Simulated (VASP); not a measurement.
# HC3 in VASP: single point with PBEsol

Aim: the single point of HC3 with PBEsol.

All numbers are computed with VASP 6.6.1; they aren't measurements. Logs are shortened: lines on timing, memory, paths and dates and some standing lists are left out, and cuts for length are marked.

### 1 The cell of the first run

The cell holds a slab with vacuum, 16 atoms: a = 2.513 Å, b = 3.554 Å, c = 21.782 Å, α = 90.00°, β = 90.00°, γ = 90.00°.

### 2 Single point, PBEsol

The input, INCAR:

```
SYSTEM = HC3
PREC = Accurate
ENCUT = 520
EDIFF = 1E-6
ISMEAR = -1
SIGMA = 0.05
LREAL = .False.
LASPH = .True.
NELM = 120
ALGO = Normal
ISIF = 2
LWAVE = .False.
LCHARG = .False.
GGA = PS
NBANDS = 40
GGA_COMPAT = .False.
NELMDL = -8
```

The input, KPOINTS:

```
Automatic mesh
0
Gamma
  6 4 1
  0 0 0
```

The input, POSCAR:

```
HC3
1.0
    1.7769010000     -1.7769010000      0.0000000000
    0.0000000000      0.0000000000      3.5538030000
  -15.4024090000    -15.4024090000      0.0000000000
C H
12 4
Direct
    0.9954280000      0.0006530000      0.5867290000
    0.9954280000      0.9962040000      0.3570330000
    0.9954270000      0.2513030000      0.5289310000
    0.9954290000      0.0016110000      0.4712680000
    0.9954290000      0.2566960000      0.6431670000
    0.9954310000      0.2522570000      0.4134710000
    0.4954270000      0.5016050000      0.5289310000
    0.4954260000      0.7513100000      0.4712680000
    0.4954290000      0.4961840000      0.6431670000
    0.4954270000      0.5006680000      0.4134710000
    0.4954270000      0.7522430000      0.5867290000
    0.4954260000      0.7567140000      0.3570340000
    0.9954260000      0.1671230000      0.3147120000
    0.9954200000      0.0857580000      0.6854860000
    0.4954430000      0.6670940000      0.6854890000
    0.4954370000      0.5857760000      0.3147150000
```

Potentials or basis: VASP PAW PBE potentials, release 64 (C, H).

Run with:

```console
cat potpaw_PBE.64/C/POTCAR potpaw_PBE.64/H/POTCAR > POTCAR
mpirun -np 1 vasp_std > vasp.out
```

OUTCAR:

```text
SYSTEM = HC3
   PREC = Accurate
   ENCUT = 520
   EDIFF = 1E-6
   ISMEAR = -1
   LREAL = .False.
   LASPH = .True.
   NELM = 120
   ISIF = 2
   GGA = PS
   NELMDL = -8

 ion  position               nearest neighbor table
   1  0.995  0.001  0.587-   5 1.53  11 1.54  11 1.54   3 1.54
   2  0.995  0.996  0.357-  13 1.10  12 1.52  12 1.52   6 1.53
   3  0.995  0.251  0.529-   4 1.54   7 1.54   7 1.54   1 1.54
   4  0.995  0.002  0.471-   3 1.54   8 1.54   8 1.54   6 1.54
   5  0.995  0.257  0.643-  14 1.10   9 1.52   9 1.52   1 1.53
   6  0.995  0.252  0.413-   2 1.53  10 1.54  10 1.54   4 1.54
   7  0.495  0.502  0.529-   8 1.54   3 1.54   3 1.54  11 1.54
   8  0.495  0.751  0.471-   7 1.54   4 1.54   4 1.54  10 1.54
   9  0.495  0.496  0.643-  15 1.10   5 1.52   5 1.52  11 1.53
  10  0.495  0.501  0.413-  12 1.53   6 1.54   6 1.54   8 1.54
  11  0.495  0.752  0.587-   9 1.53   1 1.54   1 1.54   7 1.54
  12  0.495  0.757  0.357-  16 1.10   2 1.52   2 1.52  10 1.53
  13  0.995  0.167  0.315-   2 1.10
  14  0.995  0.086  0.685-   5 1.10
  15  0.495  0.667  0.685-   9 1.10
  16  0.495  0.586  0.315-  12 1.10

  LATTYP: Found a simple orthorhombic cell.
 ALAT       =     2.5129174932
 B/A-ratio  =     1.4142139603
 C/A-ratio  =     8.6681300759

  Lattice vectors:

 A1 = (   1.7769010000,  -1.7769010000,   0.0000000000)
 A2 = (   0.0000000000,   0.0000000000,   3.5538030000)
 A3 = ( -15.4024090000, -15.4024090000,   0.0000000000)

Analysis of symmetry for initial positions (statically):
=====================================================================
 Subroutine PRICEL returns:
 Original cell was already a primitive cell.

 Routine SETGRP: Setting up the symmetry group for a
 simple orthorhombic supercell.

 Subroutine GETGRP returns: Found  1 space group operations
 (whereof  1 operations were pure point group operations)
 out of a pool of  8 trial point group operations.

The static configuration has the point symmetry C_1 .

Analysis of symmetry for dynamics (positions and initial velocities):
=====================================================================
 Subroutine PRICEL returns:
 Original cell was already a primitive cell.

 Routine SETGRP: Setting up the symmetry group for a
 simple orthorhombic supercell.

 Subroutine GETGRP returns: Found  1 space group operations
 (whereof  1 operations were pure point group operations)
 out of a pool of  8 trial point group operations.

The dynamic configuration has the point symmetry C_1 .

 Subroutine INISYM returns: Found  1 space group operations
 (whereof  1 operations are pure point group operations),
 and found     1 'primitive' translations

----------------------------------------------------------------------------------------

                                     Primitive cell

  volume of cell :     194.5249

  direct lattice vectors                    reciprocal lattice vectors
     1.776901000 -1.776901000  0.000000000     0.281388777 -0.281388777  0.000000000
     0.000000000  0.000000000  3.553803000     0.000000000  0.000000000  0.281388698
   -15.402409000-15.402409000  0.000000000    -0.032462454 -0.032462454  0.000000000

  length of vectors
     2.512917493  3.553803000 21.782295701     0.397943825  0.281388698  0.045908843

  position of ions in fractional coordinates (direct lattice)
     0.995428000  0.000653000  0.586729000
     0.995428000  0.996204000  0.357033000
     0.995427000  0.251303000  0.528931000
     0.995429000  0.001611000  0.471268000
     0.995429000  0.256696000  0.643167000
     0.995431000  0.252257000  0.413471000
[... 8 lines left out ...]
     0.495443000  0.667094000  0.685489000
     0.495437000  0.585776000  0.314715000

  ion indices of the primitive-cell ions
   primitive index   ion index
                 1           1
                 2           2
                 3           3
                 4           4
                 5           5
                 6           6
[... 8 lines left out ...]
                15          15
                16          16

----------------------------------------------------------------------------------------

 KPOINTS: Automatic mesh

Automatic generation of k-mesh.
 Grid dimensions read from file:
 generate k-points for:    6    4    1

 Generating k-lattice:

  Cartesian coordinates                     Fractional coordinates (reciprocal lattice)
     0.046898130 -0.046898130  0.000000000     0.166666667  0.000000000  0.000000000
     0.000000000  0.000000000  0.070347175     0.000000000  0.250000000  0.000000000
    -0.032462454 -0.032462454  0.000000000     0.000000000  0.000000000  1.000000000

  Length of vectors
     0.066323971  0.070347175  0.045908843

  Shift w.r.t. Gamma in fractional coordinates (k-lattice)
     0.000000000  0.000000000  0.000000000

 Subroutine IBZKPT returns following result:
 ===========================================

 Found     14 irreducible k-points:

 Following reciprocal coordinates:
            Coordinates               Weight
  0.000000  0.000000  0.000000      1.000000
  0.166667  0.000000  0.000000      2.000000
  0.333333  0.000000  0.000000      2.000000
  0.500000  0.000000  0.000000      1.000000
  0.000000  0.250000  0.000000      2.000000
  0.166667  0.250000  0.000000      2.000000
  0.166667 -0.250000  0.000000      2.000000
  0.333333  0.250000  0.000000      2.000000
  0.333333 -0.250000  0.000000      2.000000
  0.500000  0.250000  0.000000      2.000000
  0.000000  0.500000  0.000000      1.000000
  0.166667  0.500000  0.000000      2.000000
  0.333333  0.500000  0.000000      2.000000
  0.500000  0.500000  0.000000      1.000000
   k-points           NKPTS =     14   k-points in BZ     NKDIM =     14   number of bands    NBANDS=     40
   number of dos      NEDOS =    301   number of ions     NIONS =     16
   total plane-waves  NPLWV =  90720
   dimension x,y,z NGX =    20 NGY =   28 NGZ =  162
   dimension x,y,z NGXF=    40 NGYF=   56 NGZF=  324
   ions per type =              12   4
   NGX,Y,Z   is equivalent  to a cutoff of  13.23, 13.10, 12.36 a.u.
   NGXF,Y,Z  is equivalent  to a cutoff of  26.46, 26.20, 24.73 a.u.
 SYSTEM =  HC3
   PREC   = accura    normal or accurate (medium, high low for compatibility)
   ISTART =      0    job   : 0-new  1-cont  2-samecut
   ICHARG =      2    charge: 1-file 2-atom 10-const
   ISPIN  =      1    spin polarized calculation?
   LNONCOLLINEAR =      F non collinear calculations
   LSORBIT =      F    spin-orbit coupling
   LASPH  =      T    aspherical Exc in radial PAW
   ENCUT  =  520.0 eV  38.22 Ry    6.18 a.u.   4.67  6.61 40.50*2*pi/ulx,y,z
   NELM   =    120;   NELMIN=  2; NELMDL= -8     # of ELM steps
   EDIFF  = 0.1E-05   stopping-criterion for ELM
   LREAL  =      F    real-space projection
   EDIFFG = 0.1E-04   stopping-criterion for IOM
   NSW    =      0    number of steps for IOM
   IBRION =     -1    ionic relax: 0-MD 1-quasi-New 2-CG
   NFREE  =      0    steps in history (QN), initial steepest desc. (CG)
   ISIF   =      2    stress and relaxation
   ISYM   =      2    0-nonsym 1-usesym 2-fastsym
   POTIM  = 0.5000    time-step for ionic-motion
   TEBEG  =    0.0;   TEEND  =   0.0 temperature during run
   PSTRESS=    0.0 pullay stress
   NELECT =      52.0000    total number of electrons
   NUPDOWN=      -1.0000    fix difference up-down
   EMIN   =  10.00;   EMAX   =-10.00  energy-range for DOS
   EFERMI =   0.00;   METHOD = LEGACY
   ISMEAR =    -1;   SIGMA  =   0.05  broadening in eV -4-tet -1-fermi 0-gaus
   EFERMI_NEDOS =   21; number of points for ismear=-14 and -15
   IALGO  =     38    algorithm
   IMIX   =      4    mixing-type and parameters
     AMIX     =   0.40;   BMIX     =  1.00
     AMIX_MAG =   1.60;   BMIX_MAG =  1.00
  volume/ion in A,a.u.               =      12.16        82.04
  Fermi-wavevector in a.u.,A,eV,Ry     =   1.054591  1.992889 15.131895  1.112163
  Thomas-Fermi vector in A             =   2.189757
   LORBIT       =      0    0 simple, 1 ext, 2 COOP (PROOUT), +10 PAW based schemes
   GGA     = PS    functional components
   LHFCALC =     F    Hartree Fock is set to
   AEXX    =    0.0000 exact exchange contribution
   IVDW    =     0    specifies the selected vdW correction
   LEPSILON=     F    determine dielectric tensor
   LRPA    =     F    only Hartree local field effects (RPA)
 non-spin polarized calculation
  energy-cutoff  :      520.00
  volume of cell :      194.52
 maximum number of plane-waves:      5281
 NGX is ok and might be reduce to    20

 number of electron      52.0000000 magnetization

 Free energy of the ion-electron system (eV)
  ---------------------------------------------------
  ext. energy  EPLUGINS =         0.00000000
  ---------------------------------------------------
  free energy    TOTEN  =      -129.39679338 eV

  energy without entropy =     -129.39679338  energy(sigma->0) =     -129.39679338

 E-fermi :   2.6373     XC(G=0):  -5.9616

 val. band max:        1.5046032761   @ k =   0.0000   0.0000   0.0000
 cond. band min:       3.6678052466   @ k =   0.0000   0.0000   0.0000
 fundamental gap:      2.1632019705
 Fermi energy:         2.6373005446

 k-point     1 :       0.0000    0.0000    0.0000
  band No.  band energies     occupation
      1     -19.5124      2.00000
      2     -18.4121      2.00000
      3     -16.6179      2.00000
      4     -14.3727      2.00000
      5     -12.1375      2.00000
      6     -11.0470      2.00000
[... 30 lines left out ...]
     37       8.2690      0.00000
     38       8.7642      0.00000

 k-point     2 :       0.1667    0.0000    0.0000
  band No.  band energies     occupation
      1     -18.9970      2.00000
      2     -17.9026      2.00000
      3     -16.1176      2.00000
      4     -13.8850      2.00000
      5     -11.6697      2.00000
      6     -10.6290      2.00000
[... 30 lines left out ...]
     37       9.8292      0.00000
     38       9.8312      0.00000

 k-point     3 :       0.3333    0.0000    0.0000
  band No.  band energies     occupation
      1     -17.4687      2.00000
      2     -16.3929      2.00000
      3     -14.6370      2.00000
      4     -12.4427      2.00000
      5     -12.0123      2.00000
      6     -11.0316      2.00000
[... 30 lines left out ...]
     37       9.5240      0.00000
     38       9.8155      0.00000

 k-point     4 :       0.5000    0.0000    0.0000
  band No.  band energies     occupation
      1     -15.0098      2.00000
      2     -15.0097      2.00000
      3     -13.9688      2.00000
      4     -13.9687      2.00000
      5     -12.2651      2.00000
      6     -12.2651      2.00000
[... 30 lines left out ...]
     37       9.4512      0.00000
     38       9.4513      0.00000
[... 292 lines left out ...]
      3     -15.7239      2.00000
      4     -15.7239      2.00000
      5     -14.2329      2.00000
      6     -14.2328      2.00000
[... 30 lines left out ...]
     37      10.2098      0.00000
     38      10.2099      0.00000

 k-point    13 :       0.3333    0.5000    0.0000
  band No.  band energies     occupation
      1     -15.2910      2.00000
      2     -15.2910      2.00000
      3     -14.3097      2.00000
      4     -14.3097      2.00000
      5     -12.8691      2.00000
      6     -12.8689      2.00000
[... 30 lines left out ...]
     37      10.5283      0.00000
     38      10.5283      0.00000

 k-point    14 :       0.5000    0.5000    0.0000
  band No.  band energies     occupation
      1     -13.6697      2.00000
      2     -13.6697      2.00000
      3     -12.7423      2.00000
      4     -12.7423      2.00000
      5     -11.4696      2.00000
      6     -11.4696      2.00000
[... 30 lines left out ...]
     37      11.1935      0.00000
     38      11.1935      0.00000
 [bands above 38 left out]

------------------------ aborting loop because EDIFF is reached ----------------------------------------

  FORCE on cell =-STRESS in cart. coord.  units (eV):
  Direction    XX          YY          ZZ          XY          YZ          ZX
  --------------------------------------------------------------------------------------
  -------------------------------------------------------------------------------------
  Total        1.5955942      1.5954593      4.8672963     -1.1486162     -0.0015495     -0.0017780
  in kB       13.1418896     13.1407782     40.0888073     -9.4604173     -0.0127625     -0.0146442
  external PRESSURE =      22.1238250 kB  Pullay stress =       0.0000000 kB

 VOLUME and BASIS-vectors are now :
 -----------------------------------------------------------------------------
  energy-cutoff  :      520.00
  volume of cell :      194.52
      direct lattice vectors                 reciprocal lattice vectors
     1.776901000 -1.776901000  0.000000000     0.281388777 -0.281388777  0.000000000
     0.000000000  0.000000000  3.553803000     0.000000000  0.000000000  0.281388698
   -15.402409000-15.402409000  0.000000000    -0.032462454 -0.032462454  0.000000000

 POSITION                                       TOTAL-FORCE (eV/Angst)
 -----------------------------------------------------------------------------------
     -7.26826    -10.80582      0.00232         0.000927      0.001008     -0.001931
     -3.73039     -7.26795      3.54031         0.004313      0.004473      0.005301
     -6.37804     -9.91559      0.89308        -0.000017     -0.000049      0.000032
     -5.48988     -9.02744      0.00573        -0.000402     -0.000099     -0.000197
     -8.13754    -11.67510      0.91225        -0.004374     -0.004248     -0.005435
     -4.59967     -8.13723      0.89647        -0.000716     -0.000247      0.001895
[... 8 lines left out ...]
     -9.67783    -11.43854      2.37072        -0.022737     -0.022556      0.019175
     -3.96703     -5.72771      2.08173         0.022735      0.022865     -0.018677
 -----------------------------------------------------------------------------------
    total drift:                                0.000480     -0.000591      0.000125

  FREE ENERGIE OF THE ION-ELECTRON SYSTEM (eV)
  ---------------------------------------------------
  free  energy   TOTEN  =      -129.3967933832 eV

  energy  without entropy=     -129.3967933831  energy(sigma->0) =     -129.39679338
```

It took 3.8 min on 1 thread of Intel Xeon 8481C, shared host; peak memory 0.31 GiB.

Results:

```
Free energy            : -129.3968 eV
Largest force          : 0.037 eV/Å
Band gap on the k mesh : 2.16 eV
```

Forces on the atoms (eV/Å):
```
C    0.001  0.001 -0.002
C    0.004  0.004  0.005
C    0.000  0.000  0.000
C    0.000  0.000  0.000
C   -0.004 -0.004 -0.005
C   -0.001  0.000  0.002
C    0.000  0.000  0.000
C    0.000 -0.001  0.000
C   -0.005 -0.005  0.006
C   -0.001 -0.001 -0.002
C    0.001  0.001  0.002
C    0.005  0.005 -0.005
H    0.023  0.023  0.019
H   -0.023 -0.023 -0.019
H   -0.023 -0.023  0.019
H    0.023  0.023 -0.019
```

Levels at points of the mesh, in eV from the valence-band top:
| k point | band 24 | band 25 | band 26 | band 27 | band 28 | band 29 |
| --- | --- | --- | --- | --- | --- | --- |
| (0.00, 0.00, 0.00) | -0.85 | -0.48 | 0.00 | 2.16 | 2.34 | 3.59 |
| (0.50, 0.00, 0.00) | -5.31 | -3.54 | -3.54 | 5.24 | 5.24 | 5.48 |
| (0.00, 0.50, 0.00) | -2.76 | -2.31 | -2.31 | 4.38 | 4.38 | 5.02 |
| (0.50, 0.50, 0.00) | -3.39 | -3.06 | -3.06 | 6.80 | 6.80 | 6.88 |

Caveat: the k points lie up to 0.44 Å⁻¹ apart; there is no dipole correction, which matters where the two faces differ; the PAW data sets were made with another functional, which shifts forces and pressure a little.
